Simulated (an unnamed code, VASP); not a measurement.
## TaF4 in VASP and in the unnamed code

```
Ta F
1.0
     4.20639    0.00000    0.00000
     0.00000    4.20639    0.00000
     0.00000    0.00000    5.94873
Ta F
1 4
Direct
  0.00000 0.00000 0.00000
  0.50000 0.00000 0.25000
  0.00000 0.50000 0.75000
  0.50000 0.00000 0.75000
  0.00000 0.50000 0.25000
```

Change from the starting cell: ordered vacancies on the cation sites of fluorite (P4/mmm, No. 123).

Alike in both runs: task relaxation of cell and atoms; functional PBE; k mesh 4 × 4 × 4; occupations gaussian, width 0.1 eV; collinear spin.

```csv
,VASP,unnamed code
version,VASP 6.6.1,unnamed code
potentials or method,"VASP PAW PBE potentials, release 64 (Ta_pv, F), cutoff 600 eV","scalar-relativistic, plane waves, PAW"
valence electrons in the cell,39,41
```

VASP gave:

| Item | Value |
| --- | --- |
| gap on the k mesh at the Fermi level, each at its own relaxed structure (eV) | none |
| net moment per atom (μB) | 0.20 |
| size of the moment on the site where the two differ most (μB) | 0.83 |
| relaxed volume (Å³/atom) | 13.83 |
| relaxed cell length with the largest relative difference (Å) | 5.473 |

Question: Which values does the unnamed code return?

Answer: gap on the k mesh at the Fermi level, each at its own relaxed structure (eV): none; net moment per atom (μB): 0.20; size of the moment on the site where the two differ most (μB): 0.50; relaxed volume (Å³/atom): 15.72; relaxed cell length with the largest relative difference (Å): 6.230.

Site moments also hang on the region over which each program counts them. A gap of «none» marks a metal or a gap that the smearing closes. One of these differences is far larger than is usual between the two programs; its cause wasn't traced. VASP's potentials hold 39 valence electrons a cell and the unnamed code's 41, so a difference there can come from the potentials and not from the codes.

The k mesh is coarse, so the values compare programs but aren't converged. Spin-orbit coupling is off throughout. Noted on VASP's run: the volume moved by over 15 %.

Cost of the runs:

- unnamed code: 56 s of wall time on 1 thread of an Intel Xeon Platinum 8488C (Sapphire Rapids), started by `dft run input.yaml --threads 1 --pin off --max-ram 2048MiB --backend cpu --events-out ev --progress --plain --runs-dir out`.

Each run was timed once on a shared host, so it is rough. The unnamed code's time covers its whole relaxation, of 13 steps. The unnamed code was a development build. These times show the scale of the cost.
